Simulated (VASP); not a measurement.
# Pt in VASP: further runs

Runs on Pt. Level: r2SCAN. Tasks: single point.

Everything below comes from runs of VASP 6.6.1. Logs are shortened: lines on timing, memory, paths and dates and some standing lists are left out, and cuts for length are marked.

**1. The cell of the first run**

The cell holds a slab with vacuum, 5 atoms: a = 2.787 Å, b = 2.787 Å, c = 20.757 Å, α = 90.00°, β = 90.00°, γ = 90.00°.

**2. Single point, r2SCAN**

The input, POSCAR:

```
Pt
1.0
    2.7871309958      0.0000000000      0.0000000000
    0.0000000000      2.7871309958      0.0000000000
    0.0000000000      0.0000000000     20.7569000000
Pt
5
Direct
    0.0000000000      0.0000000000      0.3131489720
    0.5000000000      0.5000000000      0.4056528636
    0.0000000000      0.0000000000      0.4999999983
    0.5000000000      0.5000000000      0.5943471352
    0.0000000000      0.0000000000      0.6868510280
```

The input, INCAR.step1:

```
  PREC = Accurate
  ENCUT = 520
  ISMEAR = -1
  SIGMA = 0.1
  LREAL = False
  LASPH = True
  NELM = 80
  LDIPOL = True
  IDIPOL = 3
  DIPOL = 0.5 0.5 0.500
  NBANDS = 33
  GGA = PE
  ALGO = Normal
  EDIFF = 1E-4
  LWAVE = True
  LCHARG = False
```

The input, INCAR.step2:

```
  PREC = Accurate
  ENCUT = 520
  EDIFF = 1E-6
  ISMEAR = -1
  SIGMA = 0.1
  LREAL = False
  LASPH = True
  NELM = 80
  ALGO = Normal
  ISIF = 2
  LWAVE = False
  LCHARG = False
  LDIPOL = True
  IDIPOL = 3
  DIPOL = 0.5 0.5 0.500
  METAGGA = R2SCAN
  LMIXTAU = True
  NBANDS = 33
  ISTART = 1
```

The input, KPOINTS:

```
regular mesh
0
Gamma
  13 13 1
```

Potentials or basis: VASP PAW PBE potentials, release 64 (Pt).

Run with:

```console
$ cat potpaw_PBE.64/Pt/POTCAR > POTCAR
$ cp INCAR.step1 INCAR
$ mpirun -np 1 vasp_std > vasp.out
$ cp INCAR.step2 INCAR
$ mpirun -np 1 vasp_std > vasp.out
```

OUTCAR:

```text
PREC = Accurate
   ENCUT = 520
   EDIFF = 1E-6
   ISMEAR = -1
   LREAL = False
   LASPH = True
   NELM = 80
   ISIF = 2
   METAGGA = R2SCAN
   ISTART = 1

 ion  position               nearest neighbor table
   1  0.000  0.000  0.313-   2 2.75   2 2.75   2 2.75   2 2.75
   2  0.500  0.500  0.406-   1 2.75   1 2.75   1 2.75   1 2.75   3 2.78   3 2.78   3 2.78   3 2.78

   3  0.000  0.000  0.500-   2 2.78   2 2.78   2 2.78   2 2.78   4 2.78   4 2.78   4 2.78   4 2.78

   4  0.500  0.500  0.594-   5 2.75   5 2.75   5 2.75   5 2.75   3 2.78   3 2.78   3 2.78   3 2.78

   5  0.000  0.000  0.687-   4 2.75   4 2.75   4 2.75   4 2.75

  LATTYP: Found a simple tetragonal cell.
 ALAT       =     2.7871309958
 C/A-ratio  =     7.4474073990

  Lattice vectors:

 A1 = (   2.7871309958,   0.0000000000,   0.0000000000)
 A2 = (   0.0000000000,   2.7871309958,   0.0000000000)
 A3 = (   0.0000000000,   0.0000000000,  20.7569000000)

Analysis of symmetry for initial positions (statically):
=====================================================================
 Subroutine PRICEL returns:
 Original cell was already a primitive cell.

 Routine SETGRP: Setting up the symmetry group for a
 simple tetragonal supercell.

 Subroutine GETGRP returns: Found 16 space group operations
 (whereof 16 operations were pure point group operations)
 out of a pool of 16 trial point group operations.

The static configuration has the point symmetry D_4h.

Analysis of symmetry for dynamics (positions and initial velocities):
=====================================================================
 Subroutine PRICEL returns:
 Original cell was already a primitive cell.

 Routine SETGRP: Setting up the symmetry group for a
 simple tetragonal supercell.

 Subroutine GETGRP returns: Found 16 space group operations
 (whereof 16 operations were pure point group operations)
 out of a pool of 16 trial point group operations.

The dynamic configuration has the point symmetry D_4h.

 Subroutine INISYM returns: Found 16 space group operations
 (whereof 16 operations are pure point group operations),
 and found     1 'primitive' translations

----------------------------------------------------------------------------------------

                                     Primitive cell

  volume of cell :     161.2417

  direct lattice vectors                    reciprocal lattice vectors
     2.787130996  0.000000000  0.000000000     0.358791891  0.000000000  0.000000000
     0.000000000  2.787130996  0.000000000     0.000000000  0.358791891  0.000000000
     0.000000000  0.000000000 20.756900000     0.000000000  0.000000000  0.048176751

  length of vectors
     2.787130996  2.787130996 20.756900000     0.358791891  0.358791891  0.048176751

  position of ions in fractional coordinates (direct lattice)
     0.000000000  0.000000000  0.313148972
     0.500000000  0.500000000  0.405652864
     0.000000000  0.000000000  0.499999998
     0.500000000  0.500000000  0.594347135
     0.000000000  0.000000000  0.686851028

  ion indices of the primitive-cell ions
   primitive index   ion index
                 1           1
                 2           2
                 3           3
                 4           4
                 5           5

----------------------------------------------------------------------------------------

 KPOINTS: regular mesh

Automatic generation of k-mesh.
 Grid dimensions read from file:
 generate k-points for:   13   13    1

 Generating k-lattice:

  Cartesian coordinates                     Fractional coordinates (reciprocal lattice)
     0.027599376  0.000000000  0.000000000     0.076923077  0.000000000  0.000000000
     0.000000000  0.027599376  0.000000000     0.000000000  0.076923077  0.000000000
     0.000000000  0.000000000  0.048176751     0.000000000  0.000000000  1.000000000

  Length of vectors
     0.027599376  0.027599376  0.048176751

  Shift w.r.t. Gamma in fractional coordinates (k-lattice)
     0.000000000  0.000000000  0.000000000

 Subroutine IBZKPT returns following result:
 ===========================================

 Found     28 irreducible k-points:

 Following reciprocal coordinates:
            Coordinates               Weight
  0.000000  0.000000  0.000000      1.000000
  0.076923  0.000000  0.000000      4.000000
  0.153846  0.000000  0.000000      4.000000
  0.230769  0.000000  0.000000      4.000000
  0.307692  0.000000  0.000000      4.000000
  0.384615  0.000000  0.000000      4.000000
[... 16 lines left out ...]
  0.307692  0.307692  0.000000      4.000000
  0.384615  0.307692  0.000000      8.000000
 [... further k-points ...]
   k-points           NKPTS =     28   k-points in BZ     NKDIM =     28   number of bands    NBANDS=     33
   number of dos      NEDOS =    301   number of ions     NIONS =      5
   total plane-waves  NPLWV =  92160
   dimension x,y,z NGX =    24 NGY =   24 NGZ =  160
   dimension x,y,z NGXF=    48 NGYF=   48 NGZF=  320
   ions per type =               5
   NGX,Y,Z   is equivalent  to a cutoff of  14.32, 14.32, 12.81 a.u.
   NGXF,Y,Z  is equivalent  to a cutoff of  28.63, 28.63, 25.63 a.u.
 SYSTEM =  unknown system
   PREC   = accura    normal or accurate (medium, high low for compatibility)
   ISTART =      1    job   : 0-new  1-cont  2-samecut
   ICHARG =      0    charge: 1-file 2-atom 10-const
   ISPIN  =      1    spin polarized calculation?
   LNONCOLLINEAR =      F non collinear calculations
   LSORBIT =      F    spin-orbit coupling
   LASPH  =      T    aspherical Exc in radial PAW
   ENCUT  =  520.0 eV  38.22 Ry    6.18 a.u.   5.18  5.18 38.59*2*pi/ulx,y,z
   NELM   =     80;   NELMIN=  2; NELMDL=  0     # of ELM steps
   EDIFF  = 0.1E-05   stopping-criterion for ELM
   LREAL  =      F    real-space projection
   EDIFFG = 0.1E-04   stopping-criterion for IOM
   NSW    =      0    number of steps for IOM
   IBRION =     -1    ionic relax: 0-MD 1-quasi-New 2-CG
   NFREE  =      0    steps in history (QN), initial steepest desc. (CG)
   ISIF   =      2    stress and relaxation
   ISYM   =      2    0-nonsym 1-usesym 2-fastsym
   POTIM  = 0.5000    time-step for ionic-motion
   TEBEG  =    0.0;   TEEND  =   0.0 temperature during run
   PSTRESS=    0.0 pullay stress
   NELECT =      50.0000    total number of electrons
   NUPDOWN=      -1.0000    fix difference up-down
   EMIN   =  10.00;   EMAX   =-10.00  energy-range for DOS
   EFERMI =   0.00;   METHOD = LEGACY
   ISMEAR =    -1;   SIGMA  =   0.10  broadening in eV -4-tet -1-fermi 0-gaus
   EFERMI_NEDOS =   21; number of points for ismear=-14 and -15
   IALGO  =     38    algorithm
   IMIX   =      4    mixing-type and parameters
     AMIX     =   0.40;   BMIX     =  1.00
     AMIX_MAG =   1.60;   BMIX_MAG =  1.00
  volume/ion in A,a.u.               =      32.25       217.62
  Fermi-wavevector in a.u.,A,eV,Ry     =   1.108083  2.093974 16.705895  1.227849
  Thomas-Fermi vector in A             =   2.244606
   LORBIT       =      0    0 simple, 1 ext, 2 COOP (PROOUT), +10 PAW based schemes
   METAGGA = R2SCAN    functional components
   LHFCALC =     F    Hartree Fock is set to
   AEXX    =    0.0000 exact exchange contribution
   IVDW    =     0    specifies the selected vdW correction
   LEPSILON=     F    determine dielectric tensor
   LRPA    =     F    only Hartree local field effects (RPA)
 non-spin polarized calculation
  energy-cutoff  :      520.00
  volume of cell :      161.24
 maximum number of plane-waves:      4377
 NGX is ok and might be reduce to    24

 number of electron      49.9999993 magnetization

 dipolmoment           0.000000      0.000000      0.000000 electrons x Angstroem

 Free energy of the ion-electron system (eV)
  ---------------------------------------------------
  ext. energy  EPLUGINS =         0.00000000
  ---------------------------------------------------
  free energy    TOTEN  =      -255.64710018 eV

  energy without entropy =     -255.38457725  energy(sigma->0) =     -255.51583871

 E-fermi :   2.0503     XC(G=0):  -7.7141

 val. band max:        2.0359188262   @ k =   0.3846   0.0000   0.0000
 cond. band min:       2.0712478486   @ k =   0.4615   0.3077   0.0000
 fundamental gap:      0.0353290224
 Fermi energy:         2.0502673794

 k-point     1 :       0.0000    0.0000    0.0000
  band No.  band energies     occupation
      1      -7.8861      2.00000
      2      -6.5344      2.00000
      3      -5.1520      2.00000
      4      -4.6160      2.00000
      5      -4.5495      2.00000
      6      -4.3389      2.00000
[... 25 lines left out ...]
     32       7.6359      0.00000
     33       8.4419      0.00000

 k-point     2 :       0.0769    0.0000    0.0000
  band No.  band energies     occupation
      1      -7.7296      2.00000
      2      -6.3982      2.00000
      3      -5.0337      2.00000
      4      -4.5065      2.00000
      5      -4.4426      2.00000
      6      -4.2215      2.00000
[... 25 lines left out ...]
     32       7.7515      0.00000
     33       8.5802      0.00000

 k-point     3 :       0.1538    0.0000    0.0000
  band No.  band energies     occupation
      1      -7.2823      2.00000
      2      -6.0380      2.00000
      3      -4.7821      2.00000
      4      -4.2732      2.00000
      5      -4.0802      2.00000
      6      -4.0291      2.00000
[... 25 lines left out ...]
     32       8.0932      0.00000
     33       9.0004      0.00000

 k-point     4 :       0.2308    0.0000    0.0000
  band No.  band energies     occupation
      1      -6.6149      2.00000
      2      -5.6057      2.00000
      3      -4.6078      2.00000
      4      -4.0541      2.00000
      5      -3.9021      2.00000
      6      -3.4899      2.00000
[... 25 lines left out ...]
     32       8.6189      0.00000
     33       9.4436      0.00000

 k-point     5 :       0.3077    0.0000    0.0000
  band No.  band energies     occupation
      1      -5.8661      2.00000
      2      -5.3014      2.00000
      3      -4.6021      2.00000
      4      -3.8627      2.00000
      5      -3.8006      2.00000
      6      -2.8907      2.00000
[... 604 lines left out ...]
 k-point    22 :       0.4615    0.2308    0.0000
  band No.  band energies     occupation
      1      -4.3187      2.00000
      2      -4.2322      2.00000
      3      -4.0038      2.00000
      4      -3.9149      2.00000
      5      -3.5594      2.00000
      6      -3.0808      2.00000
[... 25 lines left out ...]
     32       7.8340      0.00000
     33       9.6551      0.00000

 k-point    23 :       0.3077    0.3077    0.0000
  band No.  band energies     occupation
      1      -4.5657      2.00000
      2      -3.8127      2.00000
      3      -3.7186      2.00000
      4      -3.6970      2.00000
      5      -3.5014      2.00000
      6      -3.2664      2.00000
[... 25 lines left out ...]
     32      10.3608      0.00000
     33      10.7585      0.00000

 k-point    24 :       0.3846    0.3077    0.0000
  band No.  band energies     occupation
      1      -4.4521      2.00000
      2      -4.0854      2.00000
      3      -3.9969      2.00000
      4      -3.9267      2.00000
      5      -3.4557      2.00000
      6      -3.4099      2.00000
[... 25 lines left out ...]
     32       9.4622      0.00000
     33      10.9147      0.00000

 [... further k-points ...]

------------------------ aborting loop because EDIFF is reached ----------------------------------------

 vacuum level on the upper side and lower side of the slab       (xc-potential included)        -0.336        -0.336

  FORCE on cell =-STRESS in cart. coord.  units (eV):
  Direction    XX          YY          ZZ          XY          YZ          ZX
  --------------------------------------------------------------------------------------
  -------------------------------------------------------------------------------------
  Total       -2.8952929     -2.8952929      0.2610544      0.0000000     -0.0000000      0.0000000
  in kB      -28.7690707    -28.7690707      2.5939659      0.0000000     -0.0000000      0.0000000
  external PRESSURE =     -18.3147252 kB  Pullay stress =       0.0000000 kB

 VOLUME and BASIS-vectors are now :
 -----------------------------------------------------------------------------
  energy-cutoff  :      520.00
  volume of cell :      161.24
      direct lattice vectors                 reciprocal lattice vectors
     2.787130996  0.000000000  0.000000000     0.358791891  0.000000000  0.000000000
     0.000000000  2.787130996  0.000000000     0.000000000  0.358791891  0.000000000
     0.000000000  0.000000000 20.756900000     0.000000000  0.000000000  0.048176751

 POSITION                                       TOTAL-FORCE (eV/Angst)
 -----------------------------------------------------------------------------------
      0.00000      0.00000      6.50000        -0.000000      0.000000     -0.034154
      1.39357      1.39357      8.42010        -0.000000     -0.000000     -0.005510
      0.00000      0.00000     10.37845        -0.000000     -0.000000      0.000000
      1.39357      1.39357     12.33680        -0.000000     -0.000000      0.005510
      0.00000      0.00000     14.25690         0.000000      0.000000      0.034154
 -----------------------------------------------------------------------------------
    total drift:                                0.000000     -0.000000      0.000062

  FREE ENERGIE OF THE ION-ELECTRON SYSTEM (eV)
  ---------------------------------------------------
  free  energy   TOTEN  =      -255.6471001842 eV

  energy  without entropy=     -255.3845772452  energy(sigma->0) =     -255.51583871

 vacuum level on the upper side and lower side of the slab         7.613         7.613
```

Wall time 10 min (1 thread of AMD EPYC 7R13 (Zen 3), shared host); peak memory 0.34 GiB.

What came out:

```yaml
Free_energy: -255.6471 eV
Largest_force: 0.034 eV/Å
Band_gap_on_the_k_mesh: zero (bands 25 and 26 overlap by 1.43 eV)
```

Forces in eV/Å, atoms in the order of the input:
```
Pt   0.000  0.000 -0.034
Pt   0.000  0.000 -0.006
Pt   0.000  0.000  0.000
Pt   0.000  0.000  0.006
Pt   0.000  0.000  0.034
```

Caveat: the PAW data sets were made with another functional, which shifts forces and pressure a little; spin-orbit coupling is left out, which moves the levels of the heavy elements.

(Continued in part 2 of 2.)

The gap in the log of VASP goes by the Fermi energy; the results here count the filled bands.